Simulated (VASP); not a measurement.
# SiSbS3 (P-3) in VASP: further runs

SiSbS3 is run at these levels: PBE; tasks: single point.

Everything below comes from runs of VASP 6.6.1. Logs are shortened: lines on timing, memory, paths and dates and some standing lists are left out, and cuts for length are marked.

## (1) The cell of the first run

Symmetry: P-3, No. 147, trigonal system. The conventional cell has a = 6.487 Å, b = 6.487 Å, c = 7.218 Å, α = 90.00°, β = 90.00°, γ = 120.00°. Si (site symmetry 3) has 3 S at 2.16 Å and 1 Si at 2.28 Å within 2.9 Å. Sb (site symmetry 3) has 6 S at 2.71 to 2.95 Å within 3.6 Å. S (site symmetry 1) has 1 Si at 2.16 Å and 2 Sb at 2.71 to 2.95 Å within 3.0 Å.

## (2) Single point, PBE

INCAR reads:

```
ALGO = Normal ; EDIFF = 1E-6
ENCUT = 500 ; GGA = PE
GGA_COMPAT = False ; ISIF = 2
ISMEAR = 0 ; LASPH = True
LCHARG = True ; LELF = True
LREAL = False ; LVHAR = True
LWAVE = False ; NBANDS = 38
NELM = 120 ; PREC = Accurate
SIGMA = 0.2
```

KPOINTS reads:

```
k-points
0
Gamma
  3 3 3
```

POSCAR reads:

```
SiSbS3
1.0
    6.4871992986      0.0000000000      0.0000000000
   -3.2435996493      5.6180793920      0.0000000000
    0.0000000000      0.0000000000      7.2183528090
Si Sb S
2 2 6
Direct
    0.0000000000      0.0000000000      0.8421470013
    0.0000000000      0.0000000000      0.1578529987
    0.6666666667      0.3333333333      0.9819019062
    0.3333333333      0.6666666667      0.0180980938
    0.6862194311      0.0098963111      0.7549217127
    0.3236768800      0.3137805689      0.7549217127
   -0.0098963111      0.6763231200      0.7549217127
    0.3137805689     -0.0098963111      0.2450782873
    0.0098963111      0.3236768800      0.2450782873
    0.6763231200      0.6862194311      0.2450782873
```

Potentials or basis: VASP PAW PBE potentials, release 64 (Si, Sb, S).

Command:

```
> cat potpaw_PBE.64/Si/POTCAR potpaw_PBE.64/Sb/POTCAR potpaw_PBE.64/S/POTCAR > POTCAR
> mpirun -np 1 vasp_std > vasp.out
```

OUTCAR:

```text
EDIFF = 1E-6
   ENCUT = 500
   GGA = PE
   ISIF = 2
   ISMEAR = 0
   LASPH = True
   LREAL = False
   NELM = 120
   PREC = Accurate

 ion  position               nearest neighbor table
   1  0.000  0.000  0.842-   7 2.16   6 2.16   5 2.16   2 2.28
   2  0.000  0.000  0.158-   9 2.16  10 2.16   8 2.16   1 2.28
   3  0.667  0.333  0.982-   5 2.71   7 2.71   6 2.71   9 2.95   8 2.95  10 2.95   4 3.75   4 3.75
                             4 3.75
   4  0.333  0.667  0.018-   8 2.71   9 2.71  10 2.71   7 2.95   5 2.95   6 2.95   3 3.75   3 3.75
                             3 3.75
   5  0.686  0.010  0.755-   1 2.16   3 2.71   4 2.95
   6  0.324  0.314  0.755-   1 2.16   3 2.71   4 2.95
   7  0.990  0.676  0.755-   1 2.16   3 2.71   4 2.95
   8  0.314  0.990  0.245-   2 2.16   4 2.71   3 2.95
   9  0.010  0.324  0.245-   2 2.16   4 2.71   3 2.95
  10  0.676  0.686  0.245-   2 2.16   4 2.71   3 2.95

  LATTYP: Found a hexagonal cell.
 ALAT       =     6.4871992986
 C/A-ratio  =     1.1127071139

  Lattice vectors:

 A1 = (   6.4871992986,   0.0000000000,   0.0000000000)
 A2 = (  -3.2435996493,   5.6180793920,   0.0000000000)
 A3 = (   0.0000000000,   0.0000000000,   7.2183528090)

Analysis of symmetry for initial positions (statically):
=====================================================================
 Subroutine PRICEL returns:
 Original cell was already a primitive cell.

 Routine SETGRP: Setting up the symmetry group for a
 hexagonal supercell.

 Subroutine GETGRP returns: Found  6 space group operations
 (whereof  6 operations were pure point group operations)
 out of a pool of 24 trial point group operations.

The static configuration has the point symmetry S_6 .

Analysis of symmetry for dynamics (positions and initial velocities):
=====================================================================
 Subroutine PRICEL returns:
 Original cell was already a primitive cell.

 Routine SETGRP: Setting up the symmetry group for a
 hexagonal supercell.

 Subroutine GETGRP returns: Found  6 space group operations
 (whereof  6 operations were pure point group operations)
 out of a pool of 24 trial point group operations.

The dynamic configuration has the point symmetry S_6 .

 Subroutine INISYM returns: Found  6 space group operations
 (whereof  6 operations are pure point group operations),
 and found     1 'primitive' translations

----------------------------------------------------------------------------------------

                                     Primitive cell

  volume of cell :     263.0772

  direct lattice vectors                    reciprocal lattice vectors
     6.487199299  0.000000000  0.000000000     0.154149727  0.088998386  0.000000000
    -3.243599649  5.618079392  0.000000000     0.000000000  0.177996773  0.000000000
     0.000000000  0.000000000  7.218352809     0.000000000  0.000000000  0.138535761

  length of vectors
     6.487199299  6.487199299  7.218352809     0.177996773  0.177996773  0.138535761

  position of ions in fractional coordinates (direct lattice)
     0.000000000  0.000000000  0.842147001
     0.000000000  0.000000000  0.157852999
     0.666666667  0.333333333  0.981901906
     0.333333333  0.666666667  0.018098094
     0.686219431  0.009896311  0.754921713
     0.323676880  0.313780569  0.754921713
     0.990103689  0.676323120  0.754921713
     0.313780569  0.990103689  0.245078287
     0.009896311  0.323676880  0.245078287
     0.676323120  0.686219431  0.245078287

  ion indices of the primitive-cell ions
   primitive index   ion index
                 1           1
                 2           2
                 3           3
                 4           4
                 5           5
                 6           6
                 7           7
                 8           8
                 9           9
                10          10

----------------------------------------------------------------------------------------

 KPOINTS: k-points

Automatic generation of k-mesh.
 Grid dimensions read from file:
 generate k-points for:    3    3    3

 Generating k-lattice:

  Cartesian coordinates                     Fractional coordinates (reciprocal lattice)
     0.051383242  0.029666129  0.000000000     0.333333333  0.000000000  0.000000000
     0.000000000  0.059332258  0.000000000     0.000000000  0.333333333  0.000000000
     0.000000000  0.000000000  0.046178587     0.000000000  0.000000000  0.333333333

  Length of vectors
     0.059332258  0.059332258  0.046178587

  Shift w.r.t. Gamma in fractional coordinates (k-lattice)
     0.000000000  0.000000000  0.000000000

 Subroutine IBZKPT returns following result:
 ===========================================

 Found      8 irreducible k-points:

 Following reciprocal coordinates:
            Coordinates               Weight
  0.000000  0.000000  0.000000      1.000000
  0.333333 -0.000000  0.000000      6.000000
  0.333333  0.333333  0.000000      2.000000
  0.000000  0.000000  0.333333      2.000000
  0.333333 -0.000000  0.333333      6.000000
  0.000000  0.333333  0.333333      6.000000
  0.333333  0.333333  0.333333      2.000000
 -0.333333 -0.333333  0.333333      2.000000
   k-points           NKPTS =      8   k-points in BZ     NKDIM =      8   number of bands    NBANDS=     38
   number of dos      NEDOS =    301   number of ions     NIONS =     10
   total plane-waves  NPLWV = 124416
   dimension x,y,z NGX =    48 NGY =   48 NGZ =   54
   dimension x,y,z NGXF=    96 NGYF=   96 NGZF=  108
   ions per type =               2   2   6
   NGX,Y,Z   is equivalent  to a cutoff of  12.30, 12.30, 12.44 a.u.
   NGXF,Y,Z  is equivalent  to a cutoff of  24.60, 24.60, 24.87 a.u.
 SYSTEM =  unknown system
   PREC   = accura    normal or accurate (medium, high low for compatibility)
   ISTART =      0    job   : 0-new  1-cont  2-samecut
   ICHARG =      2    charge: 1-file 2-atom 10-const
   ISPIN  =      1    spin polarized calculation?
   LNONCOLLINEAR =      F non collinear calculations
   LSORBIT =      F    spin-orbit coupling
   LASPH  =      T    aspherical Exc in radial PAW
   ENCUT  =  500.0 eV  36.75 Ry    6.06 a.u.  11.83 11.83 13.16*2*pi/ulx,y,z
   NELM   =    120;   NELMIN=  2; NELMDL= -5     # of ELM steps
   EDIFF  = 0.1E-05   stopping-criterion for ELM
   LREAL  =      F    real-space projection
   EDIFFG = 0.1E-04   stopping-criterion for IOM
   NSW    =      0    number of steps for IOM
   IBRION =     -1    ionic relax: 0-MD 1-quasi-New 2-CG
   NFREE  =      0    steps in history (QN), initial steepest desc. (CG)
   ISIF   =      2    stress and relaxation
   ISYM   =      2    0-nonsym 1-usesym 2-fastsym
   POTIM  = 0.5000    time-step for ionic-motion
   TEBEG  =    0.0;   TEEND  =   0.0 temperature during run
   PSTRESS=    0.0 pullay stress
   NELECT =      54.0000    total number of electrons
   NUPDOWN=      -1.0000    fix difference up-down
   EMIN   =  10.00;   EMAX   =-10.00  energy-range for DOS
   EFERMI =   0.00;   METHOD = LEGACY
   ISMEAR =     0;   SIGMA  =   0.20  broadening in eV -4-tet -1-fermi 0-gaus
   EFERMI_NEDOS =   21; number of points for ismear=-14 and -15
   IALGO  =     38    algorithm
   IMIX   =      4    mixing-type and parameters
     AMIX     =   0.40;   BMIX     =  1.00
     AMIX_MAG =   1.60;   BMIX_MAG =  1.00
  volume/ion in A,a.u.               =      26.31       177.53
  Fermi-wavevector in a.u.,A,eV,Ry     =   0.965706  1.824920 12.688636  0.932588
  Thomas-Fermi vector in A             =   2.095446
   LORBIT       =      0    0 simple, 1 ext, 2 COOP (PROOUT), +10 PAW based schemes
   GGA     = PE    functional components
   LHFCALC =     F    Hartree Fock is set to
   AEXX    =    0.0000 exact exchange contribution
   IVDW    =     0    specifies the selected vdW correction
   LEPSILON=     F    determine dielectric tensor
   LRPA    =     F    only Hartree local field effects (RPA)
 non-spin polarized calculation
 Gauss-broadening in eV      SIGMA  =   0.20
  energy-cutoff  :      500.00
  volume of cell :      263.08
 maximum number of plane-waves:      6714
   NGX = 23   NGY = 23   NGZ = 27

 number of electron      54.0000006 magnetization

 Free energy of the ion-electron system (eV)
  ---------------------------------------------------
  ext. energy  EPLUGINS =         0.00000000
  ---------------------------------------------------
  free energy    TOTEN  =       -47.79251163 eV

  energy without entropy =      -47.79251040  energy(sigma->0) =      -47.79251101

 E-fermi :   4.0697     XC(G=0):  -8.4831

 val. band max:        3.3996909963   @ k =   0.0000   0.3333   0.3333
 cond. band min:       4.6990519922   @ k =   0.3333   0.3333   0.0000
 fundamental gap:      1.2993609959
 Fermi energy:         4.0697436850

 k-point     1 :       0.0000    0.0000    0.0000
  band No.  band energies     occupation
      1     -10.7941      2.00000
      2      -9.8573      2.00000
      3      -8.8410      2.00000
      4      -8.8410      2.00000
      5      -8.7848      2.00000
      6      -8.7848      2.00000
[... 30 lines left out ...]
     37       8.3081      0.00000
     38       9.1500      0.00000

 k-point     2 :       0.3333   -0.0000    0.0000
  band No.  band energies     occupation
      1     -10.4793      2.00000
      2      -9.6946      2.00000
      3      -9.4393      2.00000
      4      -9.0081      2.00000
      5      -8.9515      2.00000
      6      -8.8188      2.00000
[... 30 lines left out ...]
     37       7.7492      0.00000
     38       8.2801      0.00000

 k-point     3 :       0.3333    0.3333    0.0000
  band No.  band energies     occupation
      1     -10.1655      2.00000
      2      -9.5665      2.00000
      3      -9.5665      2.00000
      4      -9.5587      2.00000
      5      -8.8884      2.00000
      6      -8.8884      2.00000
[... 30 lines left out ...]
     37       7.6168      0.00000
     38       8.0624      0.00000

 k-point     4 :       0.0000    0.0000    0.3333
  band No.  band energies     occupation
      1     -10.7605      2.00000
      2      -9.9133      2.00000
      3      -8.8311      2.00000
      4      -8.8311      2.00000
      5      -8.7935      2.00000
      6      -8.7935      2.00000
[... 30 lines left out ...]
     37       8.0452      0.00000
     38       9.1435      0.00000

 k-point     5 :       0.3333   -0.0000    0.3333
  band No.  band energies     occupation
      1     -10.4462      2.00000
      2      -9.7409      2.00000
      3      -9.4196      2.00000
      4      -9.0146      2.00000
      5      -8.9480      2.00000
      6      -8.8448      2.00000
[... 30 lines left out ...]
     37       7.7004      0.00000
     38       8.3966      0.00000

 k-point     6 :       0.0000    0.3333    0.3333
  band No.  band energies     occupation
      1     -10.4460      2.00000
      2      -9.7431      2.00000
      3      -9.4161      2.00000
      4      -9.0086      2.00000
      5      -8.9603      2.00000
      6      -8.8399      2.00000
[... 30 lines left out ...]
     37       7.7081      0.00000
     38       8.3639      0.00000

 k-point     7 :       0.3333    0.3333    0.3333
  band No.  band energies     occupation
      1     -10.1322      2.00000
      2      -9.6033      2.00000
      3      -9.5420      2.00000
      4      -9.5420      2.00000
      5      -8.9235      2.00000
      6      -8.9235      2.00000
[... 30 lines left out ...]
     37       7.4429      0.00000
     38       8.0607      0.00000

 k-point     8 :      -0.3333   -0.3333    0.3333
  band No.  band energies     occupation
      1     -10.1317      2.00000
      2      -9.6035      2.00000
      3      -9.5479      2.00000
      4      -9.5479      2.00000
      5      -8.9133      2.00000
      6      -8.9133      2.00000
[... 30 lines left out ...]
     37       7.7337      0.00000
     38       8.0970      0.00000

------------------------ aborting loop because EDIFF is reached ----------------------------------------

  FORCE on cell =-STRESS in cart. coord.  units (eV):
  Direction    XX          YY          ZZ          XY          YZ          ZX
  --------------------------------------------------------------------------------------
  -------------------------------------------------------------------------------------
  Total       -0.5152251     -0.5152251      0.1456803      0.0000001      0.0000000      0.0000000
  in kB       -3.1377939     -3.1377939      0.8872133      0.0000008      0.0000000      0.0000000
  external PRESSURE =      -1.7961248 kB  Pullay stress =       0.0000000 kB

 VOLUME and BASIS-vectors are now :
 -----------------------------------------------------------------------------
  energy-cutoff  :      500.00
  volume of cell :      263.08
      direct lattice vectors                 reciprocal lattice vectors
     6.487199299  0.000000000  0.000000000     0.154149727  0.088998386  0.000000000
    -3.243599649  5.618079392  0.000000000     0.000000000  0.177996773  0.000000000
     0.000000000  0.000000000  7.218352809     0.000000000  0.000000000  0.138535761

 POSITION                                       TOTAL-FORCE (eV/Angst)
 -----------------------------------------------------------------------------------
      0.00000      0.00000      6.07891        -0.000000     -0.000000      0.008092
      0.00000      0.00000      1.13944        -0.000000     -0.000000     -0.008092
      3.24360      1.87269      7.08771        -0.000000     -0.000000     -0.026537
     -0.00000      3.74539      0.13064        -0.000000     -0.000000      0.026537
      4.41954      0.05560      5.44929         0.075217      0.013036      0.020954
      1.08198      1.76284      5.44929        -0.026319     -0.071658      0.020954
      4.22928      3.79964      5.44929        -0.048898      0.058621      0.020954
     -1.17594      5.56248      1.76906        -0.075217     -0.013036     -0.020954
     -0.98568      1.81844      1.76906         0.048898     -0.058621     -0.020954
      2.16162      3.85524      1.76906         0.026319      0.071658     -0.020954
 -----------------------------------------------------------------------------------
    total drift:                                0.000000     -0.000000     -0.000000

  FREE ENERGIE OF THE ION-ELECTRON SYSTEM (eV)
  ---------------------------------------------------
  free  energy   TOTEN  =       -47.7925116287 eV

  energy  without entropy=      -47.7925103991  energy(sigma->0) =      -47.79251101
```

Run time: 1.7 min. Hardware: 1 thread of Intel Xeon (Emerald Rapids), shared host; peak memory 0.37 GiB.

Results:

* Free energy: -47.7925 eV
* Pressure: -0.2 GPa
* Largest force: 0.079 eV/Å
* Band gap on the k mesh: 1.30 eV (least direct gap 1.52 eV)

Forces on the atoms (eV/Å):
```
Si   0.000  0.000  0.008
Si   0.000  0.000 -0.008
Sb   0.000  0.000 -0.027
Sb   0.000  0.000  0.027
S    0.075  0.013  0.021
S   -0.026 -0.072  0.021
S   -0.049  0.059  0.021
S   -0.075 -0.013 -0.021
S    0.049 -0.059 -0.021
S    0.026  0.072 -0.021
```

Caveat: spin-orbit coupling is left out, which moves the levels of the heavy elements; this functional lacks dispersion, which binds layers or chains, so the pressure and a relaxed spacing across them are unreliable. A k mesh can miss the band edges.

## (3) Single point, PBE

This run uses another cell than the first one, of 28.56 Å³/atom.

INCAR reads:

```
  ALGO = Normal
  EDIFF = 1E-6
  ENCUT = 500
  GGA = PE
  GGA_COMPAT = F
  ISIF = 2
  ISMEAR = 0
  LASPH = T
  LCHARG = F
  LREAL = F
  LWAVE = F
  NBANDS = 38
  NELM = 120
  PREC = Accurate
  SIGMA = 0.1
```

KPOINTS reads:

```
k-points
0
Gamma
  3 3 2
```

POSCAR reads:

```
SiSbS3
1.0
    6.4917568922      0.0000000000      0.0000000000
   -3.2458784461      5.6220263838      0.0000000000
    0.0000000000      0.0000000000      7.8244148640
Si Sb S
2 2 6
Direct
    0.0000000000      0.0000000000      0.8532752062
    0.0000000000      0.0000000000      0.1467247938
    0.6666666667      0.3333333333      0.9549215791
    0.3333333333      0.6666666667      0.0450784209
    0.6961424586      0.0208864884      0.7643836981
    0.3247440298      0.3038575414      0.7643836981
    0.9791135116      0.6752559702      0.7643836981
    0.3038575414      0.9791135116      0.2356163019
    0.0208864884      0.3247440298      0.2356163019
    0.6752559702      0.6961424586      0.2356163019
```

Potentials or basis: VASP PAW PBE potentials, release 64 (Si, Sb, S).

Command:

```
> cat potpaw_PBE.64/Si/POTCAR potpaw_PBE.64/Sb/POTCAR potpaw_PBE.64/S/POTCAR > POTCAR
> mpirun -np 1 vasp_std > vasp.out
```

Run time: 94 s. Hardware: 1 thread of Intel Xeon 8481C, shared host; peak memory 0.38 GiB.

Results (log left out):

| Item | Value |
| --- | --- |
| Free energy | -47.8234 eV |
| Pressure | -0.1 GPa |
| Largest force | 0.030 eV/Å |
| Band gap on the k mesh | 1.46 eV (least direct gap 1.80 eV) |

Forces on the atoms (eV/Å):
```
Si   0.000  0.000 -0.017
Si   0.000  0.000  0.017
Sb   0.000  0.000  0.009
Sb   0.000  0.000 -0.009
S    0.029  0.000  0.006
S   -0.014 -0.025  0.006
S   -0.015  0.025  0.006
S   -0.029  0.000 -0.006
S    0.015 -0.025 -0.006
S    0.014  0.025 -0.006
```

Stress tensor (GPa, compression positive):
```
-0.16  0.00  0.00
 0.00 -0.16  0.00
 0.00  0.00 -0.01
```

Levels at points of the mesh, in eV from the valence-band top:
```tsv
k point	band 24	band 25	band 26	band 27	band 28	band 29	band 30	band 31
(0.00, 0.00, 0.00)	-1.29	-1.29	-0.67	-0.52	1.90	2.45	2.45	2.81
(0.00, 0.00, 0.50)	-1.27	-1.27	-0.59	0.00	1.80	2.20	2.20	2.77
```

Caveat: spin-orbit coupling is left out, which moves the levels of the heavy elements; this functional lacks dispersion, which binds layers or chains, so the pressure and a relaxed spacing across them are unreliable. A k mesh can miss the band edges.
